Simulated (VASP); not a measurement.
Wanted: the native input for a VASP 6.6.1 run.

```
Task                   : single point
Functional             : r2SCAN
Potentials or basis    : VASP PAW PBE potentials, release 64 (Pt, Al)
Cutoff                 : 550 eV
k mesh                 : 5 × 5 × 5
Occupations            : fermi-dirac, width 0.1 eV
Spin                   : no spin polarisation
Hubbard terms          : Pt d U = 6.0 eV
Dipole correction      : no
Further INCAR settings : ALGO = Normal; EDIFF = 1e-06; NBANDS = 15
```

Al2Pt:

```xyz
3
Lattice="0.0000 2.9226 2.9226 2.9226 0.0000 2.9226 2.9226 2.9226 0.0000" Properties=species:S:1:pos:R:3 pbc="T T T"
Pt    0.0000    0.0000    0.0000
Al    1.4613    1.4613    1.4613
Al    4.3839    4.3839    4.3839
```

The input as run:

POSCAR

```
Al2Pt
1.0
    0.0000000000      2.9226190000      2.9226190000
    2.9226190000      0.0000000000      2.9226190000
    2.9226190000      2.9226190000      0.0000000000
Pt Al
1 2
Direct
    0.0000000000      0.0000000000      0.0000000000
    0.2500000000      0.2500000000      0.2500000000
    0.7500000000      0.7500000000      0.7500000000
```

INCAR.step1

```
PREC = Accurate ; ENCUT = 550
ISMEAR = -1 ; SIGMA = 0.1
LREAL = False ; LASPH = True
NELM = 200 ; LMAXMIX = 4
LDAU = True ; LDAUTYPE = 2
LDAUL = 2 -1 ; LDAUU = 6 0
LDAUJ = 0 0 ; NBANDS = 15
GGA = PE ; ALGO = Normal
EDIFF = 1E-5 ; LWAVE = True
LCHARG = False ; GGA_COMPAT = False
```

INCAR.step2

```
PREC = Accurate ; ENCUT = 550
EDIFF = 1E-6 ; ISMEAR = -1
SIGMA = 0.1 ; LREAL = False
LASPH = True ; NELM = 200
ALGO = Normal ; ISIF = 2
LWAVE = False ; LCHARG = False
LMAXMIX = 4 ; LDAU = True
LDAUTYPE = 2 ; LDAUL = 2 -1
LDAUU = 6 0 ; LDAUJ = 0 0
LDAUPRINT = 1 ; METAGGA = R2SCAN
LMIXTAU = True ; NBANDS = 15
ISTART = 1 ; GGA_COMPAT = False
```

KPOINTS

```
Automatic mesh
0
Gamma
  5 5 5
```

Potentials or basis: VASP PAW PBE potentials, release 64 (Pt, Al).

Command:

```sh
$ cat potpaw_PBE.64/Pt/POTCAR potpaw_PBE.64/Al/POTCAR > POTCAR
$ cp INCAR.step1 INCAR
$ mpirun -np 1 vasp_std > vasp.out
$ cp INCAR.step2 INCAR
$ mpirun -np 1 vasp_std > vasp.out
```

Results of the run:

| Quantity | Value |
| --- | --- |
| Pressure | -1.4 GPa |
| Band gap on the k mesh | zero (bands 8 and 9 overlap by 5.49 eV) |

Caveat: the k points lie up to 0.37 Å⁻¹ apart, too coarse for converged energies and pressures of a metal; the PAW data sets were made with another functional, which shifts forces and pressure a little; spin-orbit coupling is left out, which moves the levels of the heavy elements; U without spin polarisation on a metal has little footing; the U is typed as a test and isn't derived for this compound.

Wall time 28 s on 1 thread of Intel Xeon 8481C, on a shared host, peak memory 0.19 GiB.
